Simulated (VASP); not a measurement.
# ZrO2 (Fm-3m) in VASP: single point with HSE06

Aim: the single point of ZrO2 with HSE06.

Program: VASP 6.6.1. These are calculated values, not measurements. Logs are shortened: lines on timing, memory, paths and dates and some standing lists are left out, and cuts for length are marked.

**1. The cell of the first run**

Symmetry: Fm-3m, No. 225, cubic system. The conventional cell has a = 5.089 Å, b = 5.089 Å, c = 5.089 Å, α = 90.00°, β = 90.00°, γ = 90.00°. Within 2.9 Å of Zr (site symmetry m-3m) lie 8 O at 2.20 Å. O (site symmetry -43m) has 4 Zr at 2.20 Å and 6 O at 2.54 Å within 2.9 Å.

**2. Single point, HSE06**

POSCAR

```
ZrO2
1.0
    0.0000000000      2.5447135874      2.5447135874
    2.5447135874      0.0000000000      2.5447135874
    2.5447135874      2.5447135874      0.0000000000
Zr O
1 2
Direct
    0.0000000000      0.0000000000      0.0000000000
    0.2500000000      0.2500000000      0.2500000000
    0.7500000000      0.7500000000      0.7500000000
```

INCAR.step1

```
SYSTEM = ZrO2
PREC = Accurate
ENCUT = 520
EDIFF = 1E-5
ISMEAR = 0
SIGMA = 0.01
LREAL = .FALSE.
LASPH = .TRUE.
NELM = 120
ALGO = Normal
ISIF = 2
LWAVE = .TRUE.
GGA = PE
NBANDS = 19
GGA_COMPAT = .FALSE.
```

INCAR.step2

```
SYSTEM = ZrO2
PREC = Accurate
ENCUT = 520
EDIFF = 1E-6
ISMEAR = 0
SIGMA = 0.01
LREAL = .FALSE.
LASPH = .TRUE.
NELM = 120
ALGO = Normal
ISIF = 2
LWAVE = .FALSE.
LCHARG = .TRUE.
GGA = PE
LHFCALC = .TRUE.
HFSCREEN = 0.2079
PRECFOCK = Normal
LELF = .TRUE.
LVHAR = .TRUE.
ISTART = 1
NBANDS = 19
GGA_COMPAT = .FALSE.
```

KPOINTS

```
regular mesh
0
G
  6 6 6
  0 0 0
```

Potentials or basis: VASP PAW PBE potentials, release 64 (Zr_sv, O).

Run with:

```console
> cat potpaw_PBE.64/Zr_sv/POTCAR potpaw_PBE.64/O/POTCAR > POTCAR
> cp INCAR.step1 INCAR
> mpirun -np 1 vasp_std > vasp.out
> cp INCAR.step2 INCAR
> mpirun -np 1 vasp_std > vasp.out
```

OUTCAR:

```text
SYSTEM = ZrO2
   PREC = Accurate
   ENCUT = 520
   EDIFF = 1E-6
   ISMEAR = 0
   LREAL = .FALSE.
   LASPH = .TRUE.
   NELM = 120
   ISIF = 2
   GGA = PE
   LHFCALC = .TRUE.
   HFSCREEN = 0.2079
   PRECFOCK = Normal
   ISTART = 1

 ion  position               nearest neighbor table
   1  0.000  0.000  0.000-   3 2.20   3 2.20   3 2.20   2 2.20   2 2.20   2 2.20   3 2.20   2 2.20

   2  0.250  0.250  0.250-   1 2.20   1 2.20   1 2.20   1 2.20
   3  0.750  0.750  0.750-   1 2.20   1 2.20   1 2.20   1 2.20

  LATTYP: Found a face centered cubic cell.
 ALAT       =     5.0894271748

  Lattice vectors:

 A1 = (   0.0000000000,   2.5447135874,   2.5447135874)
 A2 = (   2.5447135874,   0.0000000000,   2.5447135874)
 A3 = (   2.5447135874,   2.5447135874,   0.0000000000)

Analysis of symmetry for initial positions (statically):
=====================================================================
 Subroutine PRICEL returns:
 Original cell was already a primitive cell.

 Routine SETGRP: Setting up the symmetry group for a
 face centered cubic supercell.

 Subroutine GETGRP returns: Found 48 space group operations
 (whereof 48 operations were pure point group operations)
 out of a pool of 48 trial point group operations.

The static configuration has the point symmetry O_h .

Analysis of symmetry for dynamics (positions and initial velocities):
=====================================================================
 Subroutine PRICEL returns:
 Original cell was already a primitive cell.

 Routine SETGRP: Setting up the symmetry group for a
 face centered cubic supercell.

 Subroutine GETGRP returns: Found 48 space group operations
 (whereof 48 operations were pure point group operations)
 out of a pool of 48 trial point group operations.

The dynamic configuration has the point symmetry O_h .

 Subroutine INISYM returns: Found 48 space group operations
 (whereof 48 operations are pure point group operations),
 and found     1 'primitive' translations

----------------------------------------------------------------------------------------

                                     Primitive cell

  volume of cell :      32.9569

  direct lattice vectors                    reciprocal lattice vectors
     0.000000000  2.544713587  2.544713587    -0.196485767  0.196485767  0.196485767
     2.544713587  0.000000000  2.544713587     0.196485767 -0.196485767  0.196485767
     2.544713587  2.544713587  0.000000000     0.196485767  0.196485767 -0.196485767

  length of vectors
     3.598768468  3.598768468  3.598768468     0.340323331  0.340323331  0.340323331

  position of ions in fractional coordinates (direct lattice)
     0.000000000  0.000000000  0.000000000
     0.250000000  0.250000000  0.250000000
     0.750000000  0.750000000  0.750000000

  ion indices of the primitive-cell ions
   primitive index   ion index
                 1           1
                 2           2
                 3           3

----------------------------------------------------------------------------------------

 KPOINTS: regular mesh

Automatic generation of k-mesh.
 Grid dimensions read from file:
 generate k-points for:    6    6    6

 Generating k-lattice:

  Cartesian coordinates                     Fractional coordinates (reciprocal lattice)
    -0.032747628  0.032747628  0.032747628     0.166666667  0.000000000  0.000000000
     0.032747628 -0.032747628  0.032747628     0.000000000  0.166666667  0.000000000
     0.032747628  0.032747628 -0.032747628     0.000000000  0.000000000  0.166666667

  Length of vectors
     0.056720555  0.056720555  0.056720555

  Shift w.r.t. Gamma in fractional coordinates (k-lattice)
     0.000000000  0.000000000  0.000000000

 Subroutine IBZKPT returns following result:
 ===========================================

 Found     16 irreducible k-points:

 Following reciprocal coordinates:
            Coordinates               Weight
  0.000000  0.000000  0.000000      1.000000
  0.166667  0.000000  0.000000      8.000000
  0.333333  0.000000  0.000000      8.000000
  0.500000  0.000000  0.000000      4.000000
  0.166667  0.166667  0.000000      6.000000
  0.333333  0.166667  0.000000     24.000000
[... 8 lines left out ...]
 -0.333333  0.333333  0.166667     24.000000
 -0.333333  0.500000  0.166667     12.000000
   k-points           NKPTS =     16   k-points in BZ     NKDIM =    216   number of bands    NBANDS=     19
   number of dos      NEDOS =    301   number of ions     NIONS =      3
   total plane-waves  NPLWV =  21952
   dimension x,y,z NGX =    28 NGY =   28 NGZ =   28
   dimension x,y,z NGXF=    56 NGYF=   56 NGZF=   56
   ions per type =               1   2
   NGX,Y,Z   is equivalent  to a cutoff of  12.93, 12.93, 12.93 a.u.
   NGXF,Y,Z  is equivalent  to a cutoff of  25.87, 25.87, 25.87 a.u.
 SYSTEM =  ZrO2
   PREC   = accura    normal or accurate (medium, high low for compatibility)
   ISTART =      1    job   : 0-new  1-cont  2-samecut
   ICHARG =      0    charge: 1-file 2-atom 10-const
   ISPIN  =      1    spin polarized calculation?
   LNONCOLLINEAR =      F non collinear calculations
   LSORBIT =      F    spin-orbit coupling
   LASPH  =      T    aspherical Exc in radial PAW
   ENCUT  =  520.0 eV  38.22 Ry    6.18 a.u.   6.69  6.69  6.69*2*pi/ulx,y,z
   NELM   =    120;   NELMIN=  2; NELMDL=  0     # of ELM steps
   EDIFF  = 0.1E-05   stopping-criterion for ELM
   LREAL  =      F    real-space projection
   EDIFFG = 0.1E-04   stopping-criterion for IOM
   NSW    =      0    number of steps for IOM
   IBRION =     -1    ionic relax: 0-MD 1-quasi-New 2-CG
   NFREE  =      0    steps in history (QN), initial steepest desc. (CG)
   ISIF   =      2    stress and relaxation
   ISYM   =      3    0-nonsym 1-usesym 2-fastsym
   POTIM  = 0.5000    time-step for ionic-motion
   TEBEG  =    0.0;   TEEND  =   0.0 temperature during run
   PSTRESS=    0.0 pullay stress
   NELECT =      24.0000    total number of electrons
   NUPDOWN=      -1.0000    fix difference up-down
   EMIN   =  10.00;   EMAX   =-10.00  energy-range for DOS
   EFERMI =   0.00;   METHOD = LEGACY
   ISMEAR =     0;   SIGMA  =   0.01  broadening in eV -4-tet -1-fermi 0-gaus
   EFERMI_NEDOS =   21; number of points for ismear=-14 and -15
   IALGO  =     38    algorithm
   IMIX   =      1    mixing-type and parameters
     AMIX     =   0.40;   BMIX     =  1.00
     AMIX_MAG =   1.60;   BMIX_MAG =  1.00
  volume/ion in A,a.u.               =      10.99        74.13
  Fermi-wavevector in a.u.,A,eV,Ry     =   1.472865  2.783312 29.515553  2.169332
  Thomas-Fermi vector in A             =   2.587828
   LORBIT       =      0    0 simple, 1 ext, 2 COOP (PROOUT), +10 PAW based schemes
   GGA     = PE    functional components
   LHFCALC =     T    Hartree Fock is set to
   PRECFOCK=normal    Normal, Fast or Accurate (Low or Medium for compatibility)
   ENCUT4O =  -1.0   cutoff for four orbital integrals eV
   NKREDX  =     1    reduce k-point grid by
   NKREDY  =     1    reduce k-point grid by
   NKREDZ  =     1    reduce k-point grid by
   AEXX    =    0.2500 exact exchange contribution
   HFSCREEN=    0.2079 screening length (either q_TF or 0.3 A-1)
   HFSCREENC=   0.2079 screening length for correlation (either q_TF or 0.3 A-1)
   ENCUTFOCK=  -1.0 apply spherical cutoff to Coloumb kernel
   IVDW    =     0    specifies the selected vdW correction
   LEPSILON=     F    determine dielectric tensor
   LRPA    =     F    only Hartree local field effects (RPA)
 non-spin polarized calculation
 Gauss-broadening in eV      SIGMA  =   0.01
  energy-cutoff  :      520.00
  volume of cell :       32.96
 maximum number of plane-waves:       911
  NGX = 24; NGY = 24; NGZ = 24

 number of electron      23.9999991 magnetization

 Free energy of the ion-electron system (eV)
  ---------------------------------------------------
  ext. energy  EPLUGINS =         0.00000000
  ---------------------------------------------------
  free energy    TOTEN  =       -34.57129161 eV

  energy without entropy =      -34.57129161  energy(sigma->0) =      -34.57129161

 E-fermi :   6.4269     XC(G=0):  -9.6563

 val. band max:        6.2325695438   @ k =   0.5000   0.5000   0.0000
 cond. band min:      11.2006238657   @ k =   0.0000   0.0000   0.0000
 fundamental gap:      4.9680543219
 Fermi energy:         6.4268723458

 k-point     1 :       0.0000    0.0000    0.0000
  band No.  band energies     occupation
      1     -44.7221      2.00000
      2     -21.1162      2.00000
      3     -21.1162      2.00000
      4     -21.1162      2.00000
      5     -13.6722      2.00000
      6     -10.9593      2.00000
[... 11 lines left out ...]
     18      17.5520      0.00000
     19      22.3027      0.00000

 k-point     2 :       0.1667    0.0000    0.0000
  band No.  band energies     occupation
      1     -44.7091      2.00000
      2     -21.3441      2.00000
      3     -21.1375      2.00000
      4     -21.1375      2.00000
      5     -13.2636      2.00000
      6     -11.2260      2.00000
[... 11 lines left out ...]
     18      17.1278      0.00000
     19      21.8422      0.00000

 k-point     3 :       0.3333    0.0000    0.0000
  band No.  band energies     occupation
      1     -44.6829      2.00000
      2     -21.7492      2.00000
      3     -21.1797      2.00000
      4     -21.1797      2.00000
      5     -12.6912      2.00000
      6     -11.4387      2.00000
[... 11 lines left out ...]
     18      17.4329      0.00000
     19      21.3665      0.00000

 k-point     4 :       0.5000    0.0000    0.0000
  band No.  band energies     occupation
      1     -44.6698      2.00000
      2     -21.9325      2.00000
      3     -21.2006      2.00000
      4     -21.2006      2.00000
      5     -12.6554      2.00000
      6     -11.2559      2.00000
[... 231 lines left out ...]
     18      18.8202      0.00000
     19      22.8734      0.00000

 k-point    15 :      -0.3333    0.3333    0.1667
  band No.  band energies     occupation
      1     -44.6567      2.00000
      2     -21.7580      2.00000
      3     -21.5659      2.00000
      4     -21.2812      2.00000
      5     -11.9856      2.00000
      6     -11.6409      2.00000
[... 11 lines left out ...]
     18      19.4076      0.00000
     19      23.2733      0.00000

 k-point    16 :      -0.3333    0.5000    0.1667
  band No.  band energies     occupation
      1     -44.6524      2.00000
      2     -21.8428      2.00000
      3     -21.5065      2.00000
      4     -21.3274      2.00000
      5     -12.0006      2.00000
      6     -11.5399      2.00000
[... 11 lines left out ...]
     18      20.5638      0.00000
     19      22.9609      0.00000

------------------------ aborting loop because EDIFF is reached ----------------------------------------

  FORCE on cell =-STRESS in cart. coord.  units (eV):
  Direction    XX          YY          ZZ          XY          YZ          ZX
  --------------------------------------------------------------------------------------
  -------------------------------------------------------------------------------------
  Total       -0.5202532     -0.5202532     -0.5202532      0.0000000      0.0000000     -0.0000000
  in kB      -25.2917338    -25.2917338    -25.2917338      0.0000000      0.0000000     -0.0000000
  external PRESSURE =     -25.2917338 kB  Pullay stress =       0.0000000 kB

 VOLUME and BASIS-vectors are now :
 -----------------------------------------------------------------------------
  energy-cutoff  :      520.00
  volume of cell :       32.96
      direct lattice vectors                 reciprocal lattice vectors
     0.000000000  2.544713587  2.544713587    -0.196485767  0.196485767  0.196485767
     2.544713587  0.000000000  2.544713587     0.196485767 -0.196485767  0.196485767
     2.544713587  2.544713587  0.000000000     0.196485767  0.196485767 -0.196485767

 POSITION                                       TOTAL-FORCE (eV/Angst)
 -----------------------------------------------------------------------------------
      0.00000      0.00000      0.00000        -0.000000     -0.000000     -0.000000
      1.27236      1.27236      1.27236        -0.000000     -0.000000     -0.000000
      3.81707      3.81707      3.81707         0.000000      0.000000      0.000000
 -----------------------------------------------------------------------------------
    total drift:                               -0.000000     -0.000000     -0.000000

  FREE ENERGIE OF THE ION-ELECTRON SYSTEM (eV)
  ---------------------------------------------------
  free  energy   TOTEN  =       -34.5712916105 eV

  energy  without entropy=      -34.5712916105  energy(sigma->0) =      -34.57129161
```

Wall time 47 min (1 thread of AMD EPYC 9R45 (Zen 5), shared host); peak memory 0.26 GiB.

Results:

* Free energy: -34.5713 eV
* Pressure: -2.5 GPa
* Band gap on the k mesh: 4.97 eV (least direct gap 5.37 eV)

Caveat: the PAW data sets were made with another functional, which shifts forces and pressure a little. A k mesh can miss the band edges.
